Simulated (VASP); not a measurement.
# YN (rocksalt type) (Fm-3m) in VASP: notebook

The runs below take YN (rocksalt type) through single point, with PBE.

All numbers are computed with VASP 6.6.1; they aren't measurements. Logs are shortened: lines on timing, memory, paths and dates and some standing lists are left out, and cuts for length are marked.

## Step 1: The cell of the first run

Symmetry: Fm-3m, No. 225, cubic system. The conventional cell has a = 4.229 Å, b = 4.229 Å, c = 4.229 Å, α = 90.00°, β = 90.00°, γ = 90.00°. Y (site symmetry m-3m) has 6 N at 2.11 Å within 2.8 Å. Within 2.8 Å of N (site symmetry m-3m) lie 6 Y at 2.11 Å.

## Step 2: Single point, PBE (volume scaled by 0.641, to set the pressure)

Contents of INCAR:

```
ALGO = Normal ; EDIFF = 1E-6
ENCUT = 600 ; GGA = PE
GGA_COMPAT = F ; ISIF = 2
ISMEAR = -1 ; LASPH = T
LCHARG = T ; LELF = T
LREAL = F ; LVHAR = T
LWAVE = F ; NBANDS = 15
NELM = 120 ; PREC = Accurate
SIGMA = 0.05
```

Contents of KPOINTS:

```
k-points
0
Gamma
  16 16 16
```

Contents of POSCAR:

```
YN
1.0
    0.0000000000      2.1147446945      2.1147446945
    2.1147446945      0.0000000000      2.1147446945
    2.1147446945      2.1147446945      0.0000000000
Y N
1 1
Direct
    0.0000000000      0.0000000000      0.0000000000
    0.5000000000      0.5000000000      0.5000000000
```

Potentials or basis: VASP PAW PBE potentials, release 64 (Y_sv, N).

Command:

```console
$ cat potpaw_PBE.64/Y_sv/POTCAR potpaw_PBE.64/N/POTCAR > POTCAR
$ mpirun -np 1 vasp_std > vasp.out
```

OUTCAR:

```text
EDIFF = 1E-6
   ENCUT = 600
   GGA = PE
   ISIF = 2
   ISMEAR = -1
   LASPH = T
   LREAL = F
   NELM = 120
   PREC = Accurate

 ion  position               nearest neighbor table
   1  0.000  0.000  0.000-   2 2.11   2 2.11   2 2.11   2 2.11   2 2.11   2 2.11
   2  0.500  0.500  0.500-   1 2.11   1 2.11   1 2.11   1 2.11   1 2.11   1 2.11

  LATTYP: Found a face centered cubic cell.
 ALAT       =     4.2294893890

  Lattice vectors:

 A1 = (   0.0000000000,   2.1147446945,   2.1147446945)
 A2 = (   2.1147446945,   0.0000000000,   2.1147446945)
 A3 = (   2.1147446945,   2.1147446945,   0.0000000000)

Analysis of symmetry for initial positions (statically):
=====================================================================
 Subroutine PRICEL returns:
 Original cell was already a primitive cell.

 Routine SETGRP: Setting up the symmetry group for a
 face centered cubic supercell.

 Subroutine GETGRP returns: Found 48 space group operations
[... 9 lines left out ...]

 Routine SETGRP: Setting up the symmetry group for a
 face centered cubic supercell.

 Subroutine GETGRP returns: Found 48 space group operations
[... 11 lines left out ...]
                                     Primitive cell

  volume of cell :      18.9149

  direct lattice vectors                    reciprocal lattice vectors
     0.000000000  2.114744695  2.114744695    -0.236435160  0.236435160  0.236435160
     2.114744695  0.000000000  2.114744695     0.236435160 -0.236435160  0.236435160
     2.114744695  2.114744695  0.000000000     0.236435160  0.236435160 -0.236435160

  length of vectors
     2.990700628  2.990700628  2.990700628     0.409517710  0.409517710  0.409517710

  position of ions in fractional coordinates (direct lattice)
     0.000000000  0.000000000  0.000000000
     0.500000000  0.500000000  0.500000000

  ion indices of the primitive-cell ions
   primitive index   ion index
                 1           1
                 2           2

----------------------------------------------------------------------------------------

 KPOINTS: k-points

Automatic generation of k-mesh.
 Grid dimensions read from file:
 generate k-points for:   16   16   16

 Generating k-lattice:

  Cartesian coordinates                     Fractional coordinates (reciprocal lattice)
    -0.014777197  0.014777197  0.014777197     0.062500000  0.000000000  0.000000000
[... 63 lines left out ...]
   IBRION =     -1    ionic relax: 0-MD 1-quasi-New 2-CG
   NFREE  =      0    steps in history (QN), initial steepest desc. (CG)
   ISIF   =      2    stress and relaxation
   ISYM   =      2    0-nonsym 1-usesym 2-fastsym
   POTIM  = 0.5000    time-step for ionic-motion
   TEBEG  =    0.0;   TEEND  =   0.0 temperature during run
   PSTRESS=    0.0 pullay stress
   NELECT =      16.0000    total number of electrons
   NUPDOWN=      -1.0000    fix difference up-down
   EMIN   =  10.00;   EMAX   =-10.00  energy-range for DOS
   EFERMI =   0.00;   METHOD = LEGACY
   ISMEAR =    -1;   SIGMA  =   0.05  broadening in eV -4-tet -1-fermi 0-gaus
   EFERMI_NEDOS =   21; number of points for ismear=-14 and -15
   IALGO  =     38    algorithm
   IMIX   =      4    mixing-type and parameters
     AMIX     =   0.40;   BMIX     =  1.00
     AMIX_MAG =   1.60;   BMIX_MAG =  1.00
  volume/ion in A,a.u.               =       9.46        63.82
  Fermi-wavevector in a.u.,A,eV,Ry     =   1.548271  2.925807 32.615097  2.397142
  Thomas-Fermi vector in A             =   2.653245
   LORBIT       =      0    0 simple, 1 ext, 2 COOP (PROOUT), +10 PAW based schemes
   GGA     = PE    functional components
   LHFCALC =     F    Hartree Fock is set to
   AEXX    =    0.0000 exact exchange contribution
   IVDW    =     0    specifies the selected vdW correction
   LEPSILON=     F    determine dielectric tensor
   LRPA    =     F    only Hartree local field effects (RPA)
 non-spin polarized calculation
  energy-cutoff  :      600.00
  volume of cell :       18.91
 maximum number of plane-waves:       648
   NGX = 11   NGY = 11   NGZ = 11

 number of electron      16.0000000 magnetization

 Free energy of the ion-electron system (eV)
  ---------------------------------------------------
  ext. energy  EPLUGINS =         0.00000000
  ---------------------------------------------------
  free energy    TOTEN  =       -14.26376262 eV

  energy without entropy =      -14.26156269  energy(sigma->0) =      -14.26266265

 E-fermi :   7.5329     XC(G=0): -13.5356

 val. band max:        7.5226937271   @ k =   0.4375   0.4375   0.0000
 cond. band min:       7.5649807722   @ k =   0.3750   0.3125   0.0000
 fundamental gap:      0.0422870451
 Fermi energy:         7.5328681632

 k-point     1 :       0.0000    0.0000    0.0000
  band No.  band energies     occupation
      1     -32.4167      2.00000
      2     -11.0621      2.00000
      3     -11.0621      2.00000
      4     -11.0621      2.00000
      5      -6.5143      2.00000
      6       7.1664      1.99869
      7       7.1664      1.99869
      8       7.1664      1.99869
      9      10.7630      0.00000
     10      10.7630      0.00000
     11      10.7630      0.00000
     12      14.0649      0.00000
     13      14.0649      0.00000
     14      16.2951      0.00000
[... 401 lines left out ...]
      2     -11.7118      2.00000
      3     -11.1681      2.00000
      4     -11.0483      2.00000
      5      -5.8431      2.00000
      6       6.2544      2.00000
      7       6.3442      2.00000
      8       6.9307      1.99999
      9      10.7522      0.00000
     10      10.9786      0.00000
     11      11.5368      0.00000
     12      14.5579      0.00000
     13      15.3612      0.00000
     14      16.9300      0.00000
     15      20.3714      0.00000

 [... further k-points ...]

------------------------ aborting loop because EDIFF is reached ----------------------------------------

  FORCE on cell =-STRESS in cart. coord.  units (eV):
  Direction    XX          YY          ZZ          XY          YZ          ZX
  --------------------------------------------------------------------------------------
  -------------------------------------------------------------------------------------
  Total       20.5092952     20.5092952     20.5092952     -0.0000000     -0.0000000      0.0000000
  in kB     1737.2306780   1737.2306780   1737.2306780     -0.0000000     -0.0000000      0.0000000
  external PRESSURE =    1737.2306780 kB  Pullay stress =       0.0000000 kB

 VOLUME and BASIS-vectors are now :
 -----------------------------------------------------------------------------
  energy-cutoff  :      600.00
  volume of cell :       18.91
      direct lattice vectors                 reciprocal lattice vectors
     0.000000000  2.114744695  2.114744695    -0.236435160  0.236435160  0.236435160
     2.114744695  0.000000000  2.114744695     0.236435160 -0.236435160  0.236435160
     2.114744695  2.114744695  0.000000000     0.236435160  0.236435160 -0.236435160

 POSITION                                       TOTAL-FORCE (eV/Angst)
 -----------------------------------------------------------------------------------
      0.00000      0.00000      0.00000         0.000000      0.000000     -0.000000
      2.11474      2.11474      2.11474        -0.000000      0.000000      0.000000
 -----------------------------------------------------------------------------------
    total drift:                                0.000000     -0.000000     -0.000000

  FREE ENERGIE OF THE ION-ELECTRON SYSTEM (eV)
  ---------------------------------------------------
  free  energy   TOTEN  =       -14.2637626165 eV

  energy  without entropy=      -14.2615626916  energy(sigma->0) =      -14.26266265
```

It took 28 s on 1 thread of AMD EPYC 9R45 (Zen 5), shared host; peak memory 0.17 GiB.

What came out:

```
Free energy            : -14.2638 eV
Pressure               : 173.7 GPa
Band gap on the k mesh : zero (band 8 reaches 7.60 eV, above the bottom of band 9 at 7.11 eV)
```

Caveat: the cell differs from its parent crystal (volume scaled by 0.641, to set the pressure).

## Step 3: Single point, PBE

This run uses another cell than the first one, of 9.52 Å³/atom, 1.007 times its volume.

Contents of INCAR:

```
  PREC = Accurate
  ENCUT = 600
  EDIFF = 1E-6
  ISMEAR = -1
  SIGMA = 0.05
  LREAL = F
  LASPH = T
  NELM = 120
  ALGO = Normal
  ISIF = 2
  LWAVE = F
  LCHARG = T
  GGA = PE
  LELF = T
  LVHAR = T
  NBANDS = 15
  GGA_COMPAT = F
```

Contents of KPOINTS:

```
regular mesh
0
Gamma
  16 16 16
```

Contents of POSCAR:

```
YN
1.0
    0.0000000000      2.1195387784      2.1195387784
    2.1195387784      0.0000000000      2.1195387784
    2.1195387784      2.1195387784      0.0000000000
Y N
1 1
Direct
    0.0000000000      0.0000000000      0.0000000000
    0.5000000000      0.5000000000      0.5000000000
```

Potentials or basis: VASP PAW PBE potentials, release 64 (Y_sv, N).

Command:

```console
$ cat potpaw_PBE.64/Y_sv/POTCAR potpaw_PBE.64/N/POTCAR > POTCAR
$ mpirun -np 1 vasp_std > vasp.out
```

Run time: 28 s. Hardware: 1 thread of AMD EPYC 9R45 (Zen 5), shared host; peak memory 0.17 GiB.

It converged, with:

```
Free energy            : -14.4018 eV
Pressure               : 168.9 GPa
Band gap on the k mesh : zero (band 8 reaches 7.52 eV, above the bottom of band 9 at 7.08 eV)
```

Levels at points of the mesh, in eV from the Fermi level:
```csv
k point,band 5,band 6,band 7,band 8,band 9,band 10,band 11,band 12
"(0.00, 0.00, 0.00)",-14.02,-0.34,-0.34,-0.34,3.25,3.25,3.25,6.53
"(0.50, 0.00, 0.00)",-9.64,-5.72,-4.13,-4.13,7.83,8.87,8.87,9.52
"(0.50, 0.50, 0.00)",-14.53,-1.35,0.07,0.07,0.11,9.54,11.60,11.60
```

## Step 4: Single point, PBE

This run uses another cell than the first one, of 14.75 Å³/atom, 1.560 times its volume.

Contents of INCAR:

```
PREC = Accurate
ENCUT = 600
EDIFF = 1E-6
ISMEAR = -1
SIGMA = 0.05
LREAL = F
LASPH = T
NELM = 120
ALGO = Normal
ISIF = 2
LWAVE = F
LCHARG = T
GGA = PE
LELF = T
LVHAR = T
NBANDS = 15
GGA_COMPAT = F
```

Contents of KPOINTS:

```
regular mesh
0
Gamma
  15 15 15
```

Contents of POSCAR:

```
YN
1.0
    0.0000000000      2.4526670740      2.4526670740
    2.4526670740      0.0000000000      2.4526670740
    2.4526670740      2.4526670740      0.0000000000
Y N
1 1
Direct
    0.0000000000      0.0000000000      0.0000000000
    0.5000000000      0.5000000000      0.5000000000
```

Potentials or basis: VASP PAW PBE potentials, release 64 (Y_sv, N).

Command:

```console
$ cat potpaw_PBE.64/Y_sv/POTCAR potpaw_PBE.64/N/POTCAR > POTCAR
$ mpirun -np 1 vasp_std > vasp.out
```

OUTCAR:

```text
PREC = Accurate
   ENCUT = 600
   EDIFF = 1E-6
   ISMEAR = -1
   LREAL = F
   LASPH = T
   NELM = 120
   ISIF = 2
   GGA = PE

 ion  position               nearest neighbor table
   1  0.000  0.000  0.000-   2 2.45   2 2.45   2 2.45   2 2.45   2 2.45   2 2.45
   2  0.500  0.500  0.500-   1 2.45   1 2.45   1 2.45   1 2.45   1 2.45   1 2.45

  LATTYP: Found a face centered cubic cell.
 ALAT       =     4.9053341480

  Lattice vectors:

 A1 = (   0.0000000000,   2.4526670740,   2.4526670740)
 A2 = (   2.4526670740,   0.0000000000,   2.4526670740)
 A3 = (   2.4526670740,   2.4526670740,   0.0000000000)

Analysis of symmetry for initial positions (statically):
=====================================================================
 Subroutine PRICEL returns:
 Original cell was already a primitive cell.

 Routine SETGRP: Setting up the symmetry group for a
 face centered cubic supercell.

 Subroutine GETGRP returns: Found 48 space group operations
[... 9 lines left out ...]

 Routine SETGRP: Setting up the symmetry group for a
 face centered cubic supercell.

 Subroutine GETGRP returns: Found 48 space group operations
[... 11 lines left out ...]
                                     Primitive cell
[... 152 lines left out ...]
      6       4.0908      1.81307
      7       4.0908      1.81307
      8       4.0908      1.81307
      9       7.2187      0.00000
     10       7.2187      0.00000
     11       7.2187      0.00000
     12       8.1536      0.00000
     13       9.1727      0.00000
     14       9.1727      0.00000
[... 401 lines left out ...]
      2     -16.7564      2.00000
      3     -16.5104      2.00000
      4     -16.5004      2.00000
      5      -8.2684      2.00000
      6       2.0526      2.00000
      7       3.5255      2.00000
      8       3.6041      1.99999
      9       6.3664      0.00000
     10       8.6295      0.00000
     11       8.6949      0.00000
     12       9.1636      0.00000
     13       9.7416      0.00000
     14      12.0545      0.00000
     15      17.1379      0.00000

 [... further k-points ...]

------------------------ aborting loop because EDIFF is reached ----------------------------------------

  FORCE on cell =-STRESS in cart. coord.  units (eV):
  Direction    XX          YY          ZZ          XY          YZ          ZX
  --------------------------------------------------------------------------------------
  -------------------------------------------------------------------------------------
  Total       -0.0360513     -0.0360513     -0.0360513      0.0000000      0.0000000      0.0000000
  in kB       -1.9574270     -1.9574270     -1.9574270      0.0000000      0.0000000      0.0000000
  external PRESSURE =      -1.9574270 kB  Pullay stress =       0.0000000 kB

 VOLUME and BASIS-vectors are now :
 -----------------------------------------------------------------------------
  energy-cutoff  :      600.00
  volume of cell :       29.51
      direct lattice vectors                 reciprocal lattice vectors
     0.000000000  2.452667074  2.452667074    -0.203859711  0.203859711  0.203859711
     2.452667074  0.000000000  2.452667074     0.203859711 -0.203859711  0.203859711
     2.452667074  2.452667074  0.000000000     0.203859711  0.203859711 -0.203859711

 POSITION                                       TOTAL-FORCE (eV/Angst)
 -----------------------------------------------------------------------------------
      0.00000      0.00000      0.00000        -0.000000     -0.000000     -0.000000
      2.45267      2.45267      2.45267         0.000000      0.000000      0.000000
 -----------------------------------------------------------------------------------
    total drift:                                0.000000      0.000000      0.000000

  FREE ENERGIE OF THE ION-ELECTRON SYSTEM (eV)
  ---------------------------------------------------
  free  energy   TOTEN  =       -18.2309604322 eV

  energy  without entropy=      -18.2308258453  energy(sigma->0) =      -18.23089314
```

OSZICAR:

```text
N       E                     dE             d eps       ncg     rms          rms(c)
DAV:   1     0.587051806649E+02    0.58705E+02   -0.91783E+03  3600   0.120E+03
DAV:   2    -0.184322800289E+02   -0.77137E+02   -0.70030E+02  4867   0.249E+02
DAV:   3    -0.218624745132E+02   -0.34302E+01   -0.34063E+01  4786   0.452E+01
DAV:   4    -0.219315745567E+02   -0.69100E-01   -0.69087E-01  4150   0.615E+00
DAV:   5    -0.219325410057E+02   -0.96645E-03   -0.96643E-03  4574   0.643E-01    0.303E+01
DAV:   6    -0.185004835178E+02    0.34321E+01   -0.88919E+00  4132   0.254E+01    0.324E+01
DAV:   7    -0.182605503135E+02    0.23993E+00   -0.57916E-01  4532   0.674E+00    0.235E+01
DAV:   8    -0.182596772301E+02    0.87308E-03   -0.28192E-01  5408   0.477E+00    0.108E+01
DAV:   9    -0.182303600521E+02    0.29317E-01   -0.45670E-02  4918   0.215E+00    0.182E+00
DAV:  10    -0.182309391132E+02   -0.57906E-03   -0.45039E-03  3929   0.602E-01    0.446E-01
DAV:  11    -0.182309690805E+02   -0.29967E-04   -0.24765E-04  4790   0.145E-01    0.302E-01
DAV:  12    -0.182309595657E+02    0.95148E-05   -0.19665E-05  4689   0.409E-02    0.822E-02
DAV:  13    -0.182309604322E+02   -0.86653E-06   -0.17582E-06  3705   0.136E-02
   1 F= -.18230960E+02 E0= -.18230893E+02  d E =-.134587E-03
```

It took 38 s on 1 thread of AMD EPYC 9R45 (Zen 5), shared host; peak memory 0.2 GiB.

Results:

| Property | Result |
| --- | --- |
| Free energy | -18.2310 eV |
| Pressure | -0.2 GPa |
| Band gap on the k mesh | 0.23 eV, indirect (least direct gap 0.63 eV) |

A k mesh can miss the band edges.

## Step 5: Overview

```csv
cell,k mesh,gap on the mesh (eV),pressure (GPa)
"a = 2.991 Å, angles 60.0°, 2 atoms",16 × 16 × 16,none,173.7
"a = 2.997 Å, angles 60.0°, 2 atoms",16 × 16 × 16,none,168.9
"a = 3.469 Å, angles 60.0°, 2 atoms",15 × 15 × 15,0.23,-0.2
```

Alike in all rows: task single point; level PBE; potentials or basis VASP PAW PBE potentials, release 64 (Y_sv, N); no spin polarisation; cutoff (eV) 600; smearing fermi-dirac 0.05 eV.

Absolute energies hang on the potentials; compare differences alone.
